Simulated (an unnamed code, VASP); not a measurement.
## TaN in VASP and in the unnamed code

```
Ta N
1.0
     3.03106    0.00000    0.00000
    -1.51553    2.62497    0.00000
     0.00000    0.00000   13.54991
Ta N
5 5
Cartesian
  0.0000 0.0000 -0.0458
  0.0000 1.7500 2.7558
  0.0000 0.0000 5.5275
  1.5155 0.8750 8.1299
  0.0000 1.7500 10.7324
  1.5155 0.8750 1.3550
  1.5155 0.8750 4.0927
  0.0000 1.7500 6.8364
  0.0000 0.0000 9.4235
  1.5155 0.8750 12.1672
```

Alike in both runs: functional PBE; k mesh 12 × 12 × 4; occupations gaussian, width 0.1 eV; no spin polarisation.

The unnamed code relaxed the structure, and its values are those at the end. VASP's run is a single point on that final structure, the one shown.

|  | VASP | unnamed code |
| --- | --- | --- |
| version | VASP 6.6.1 | unnamed code |
| potentials or method | VASP PAW PBE potentials, release 64 (Ta_pv, N) | scalar-relativistic, plane waves, PAW |
| plane-wave cutoff (eV) | 520 | 420 |
| valence electrons in the cell | 80 | 90 |

VASP gave:

| Quantity | Value |
| --- | --- |
| gap on the k mesh at the Fermi level (eV) | none |
| pressure (GPa) | 0.8 |
| rms of the force components (eV/Å) | 0.004 |

Problem. What did the unnamed code give for the same quantities?

Solution. gap on the k mesh at the Fermi level (eV): none; pressure (GPa): 0.0; rms of the force components (eV/Å): 0.002.

A gap of «none» marks a metal or a gap that the smearing closes. With one functional, cell and mesh, what is left measures potentials, basis and numerics. VASP's potentials hold 80 valence electrons a cell and the unnamed code's 90, so a difference there can come from the potentials and not from the codes.

Spin-orbit coupling is off throughout.

Time and hardware:

- unnamed code: 229 s of wall time on 1 thread of an Arm Neoverse V2, started by `dft run input.yaml --threads 1 --pin off --max-ram 2560MiB --backend cpu --events-out ev --progress --plain --runs-dir out`.

Each time is that of a single run on a host shared with other jobs, which can slow it. The unnamed code's time covers its whole relaxation, of 11 steps. The unnamed code was a development build. These times show the scale of the cost.
